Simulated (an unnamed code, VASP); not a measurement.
# MgSe: VASP beside the unnamed code

INCAR

```
ALGO = Normal
EDIFF = 1E-6
ENCUT = 600
GGA = PE
GGA_COMPAT = False
ISIF = 2
ISMEAR = 0
LASPH = True
LCHARG = True
LELF = True
LREAL = False
LVHAR = True
LWAVE = False
NBANDS = 11
NELM = 120
PREC = Accurate
SIGMA = 0.1
```

File KPOINTS:

```
k-points
0
Gamma
  4 4 4
```

POSCAR

```
MgSe
1.0
    0.0000000000      2.7337235204      2.7337235204
    2.7337235204      0.0000000000      2.7337235204
    2.7337235204      2.7337235204      0.0000000000
Mg Se
1 1
Direct
    0.0729940483     -0.0742787611     -0.0220404704
    0.5230364157      0.5079119293      0.4682310066
```

Input for the unnamed code:

```yaml
crystal:
  lattice:
    - [0.0, 2.7337235204, 2.7337235204]
    - [2.7337235204, 0.0, 2.7337235204]
    - [2.7337235204, 2.7337235204, 0.0]
  atoms:
    - { symbol: Mg, position: [0.0729940483, -0.0742787611, -0.0220404704] }
    - { symbol: Se, position: [0.5230364157, 0.5079119293, 0.4682310066] }
basis:
  ecutwfc: 420
kpoints:
  mp_grid: { grid: [4, 4, 4] }
hamiltonian:
  xc: pbe
scf:
  occupations: { method: gaussian, width: 0.1 }
output:
  forces: true
  stress: true
  eigenvalues: true
```

Alike in both runs: task single point; functional PBE; k mesh 4 × 4 × 4; occupations gaussian, width 0.1 eV; no spin polarisation.

|  | VASP | unnamed code |
| --- | --- | --- |
| version | VASP 6.6.1 | unnamed code |
| potentials or method | VASP PAW PBE potentials, release 64 (Mg, Se), cutoff 600 eV | scalar-relativistic, plane waves, PAW |
| valence electrons in the cell | 8 | 26 |

The unnamed code gave:

- gap on the k mesh at the Fermi level (eV): 1.79
- least direct gap on the mesh (eV): 2.50
- pressure (GPa): 3.7
- traceless stress, the component that is largest in VASP (GPa): -1.60
- rms of the force components (eV/Å): 0.382

**Question.** Estimate VASP's values.

**Answer.** gap on the k mesh at the Fermi level (eV): 1.76; least direct gap on the mesh (eV): 2.49; pressure (GPa): 3.6; traceless stress, the component that is largest in VASP (GPa): -1.61; rms of the force components (eV/Å): 0.384.

Atom by atom the forces differ by 0.002 eV/Å (rms over components). VASP's potentials hold 8 valence electrons a cell and the unnamed code's 26, so a difference there can come from the potentials and not from the codes.

The k mesh is coarse, so the values compare programs but aren't converged.

How long it took:

|  | VASP | unnamed code |
| --- | --- | --- |
| wall time | not given | 4.5 s |
| run on | 1 core | 1 thread |
| processor | Intel Xeon 8259CL | not recorded |
| launch command | `mpirun -np 1 vasp_std > vasp.out` | `dft run input.yaml --threads 1 --pin off --max-ram 1331MiB --backend cpu --events-out ev --progress --plain --runs-dir out` |

Each time is that of a single run on a shared host, so it is rough. A time includes anything else that the run computed. The unnamed code was a development build. These times show the scale of the cost.
